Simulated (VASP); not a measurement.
A run of VASP 6.6.1 is set up as follows.

The input INCAR:

```
PREC = Accurate ; ENCUT = 400
EDIFF = 1E-6 ; ISMEAR = 1
SIGMA = 0.1 ; LREAL = F
LASPH = T ; NELM = 120
ALGO = Normal ; ISIF = 2
LWAVE = F ; LCHARG = F
LDIPOL = T ; IDIPOL = 3
DIPOL = 0.5 0.5 0.345 ; GGA = PE
NBANDS = 26 ; GGA_COMPAT = F
NELMDL = -8
```

File KPOINTS:

```
regular mesh
0
Gamma
  9 9 1
```

The input POSCAR:

```
Ti3H
1.0
    2.9075446922      0.0000000000      0.0000000000
    0.0000000000      2.9075446922      0.0000000000
    0.0000000000      0.0000000000     19.3059825228
Ti H
3 1
Direct
    0.5000000000      0.5000000000      0.2071896623
    0.0000000000      0.0000000000      0.3057583538
    0.5000000000      0.5000000000      0.4043297208
    0.6666666667      1.0000000000      0.4640366957
```

Potentials or basis: VASP PAW PBE potentials, release 64 (Ti_sv, H).

Command:

```console
$ cat potpaw_PBE.64/Ti_sv/POTCAR potpaw_PBE.64/H/POTCAR > POTCAR
$ mpirun -np 1 vasp_std > vasp.out
```

Question: Estimate the band gap on the k mesh.

Answer: Zero (an odd number of electrons rules out a gap without spin polarisation).

Question: Predict the largest force.

Answer: 0.816 eV/Å.

Forces in eV/Å, atoms in the order of the input:
```
Ti  -0.028  0.000  0.033
Ti   0.069  0.000 -0.814
Ti  -0.267  0.000  0.769
H    0.226  0.000  0.011
```

Time and hardware: the PBE single point behind this (4 atoms in its input) took 2 min of wall time on one MPI rank of Intel Xeon 8481C. The host was shared, so the time is rough.
